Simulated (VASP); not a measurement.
Set up this calculation in VASP 6.6.1, as the native input.

- Task: single point
- Functional: PBE
- Potentials or basis: VASP PAW PBE potentials, release 64 (Mg, S)
- Cutoff: 600 eV
- k mesh: 8 × 8 × 8
- Occupations: gaussian, width 0.05 eV
- Spin: no spin polarisation
- Dipole correction: no
- Further INCAR settings: ALGO = Normal; EDIFF = 1e-06; NBANDS = 11

The structure of MgS lies in POSCAR:

```
MgS
1.0
    0.0000000000      2.6666912500      2.6016500000
    2.6666912500      0.0000000000      2.6016500000
    2.6666912500      2.6666912500      0.0000000000
Mg S
1 1
Direct
    0.0000000000      0.0000000000      0.0000000000
    0.5000000000      0.5000000000      0.5000000000
```

This cell differs from its parent crystal: strain +0.025 along x and y, +0.000 along z.

One way to write it, as run:

INCAR

```
PREC     = Accurate       # precision mode
ENCUT    = 600            # plane-wave cutoff, eV
EDIFF    = 1E-6           # SCF threshold, eV
ISMEAR   = 0              # smearing method
SIGMA    = 0.05           # smearing width, eV
LREAL    = False          # projectors in reciprocal space
LASPH    = True           # aspherical terms in the spheres
NELM     = 120            # most SCF steps
ALGO     = Normal         # electronic algorithm
ISIF     = 2              # what is computed and relaxed
LWAVE    = False          # write WAVECAR
LCHARG   = False          # write CHGCAR
GGA      = PE             # functional
NBANDS   = 11             # bands
GGA_COMPAT= False
```

KPOINTS

```
regular mesh
0
Gamma
  8 8 8
```

Potentials or basis: VASP PAW PBE potentials, release 64 (Mg, S).

Run with:

```bash
$ cat potpaw_PBE.64/Mg/POTCAR potpaw_PBE.64/S/POTCAR > POTCAR
$ mpirun -np 1 vasp_std > vasp.out
```

Results of the run:

```json
{"Pressure": "-2.5 GPa", "Band gap on the k mesh": "2.56 eV (least direct gap 3.30 eV)"}
```

Caveat: the cell differs from its parent crystal (strain +0.025 along x and y, +0.000 along z).

Wall time 21 s on 1 thread of Intel Xeon 8259CL (shared host), peak memory 0.18 GiB.
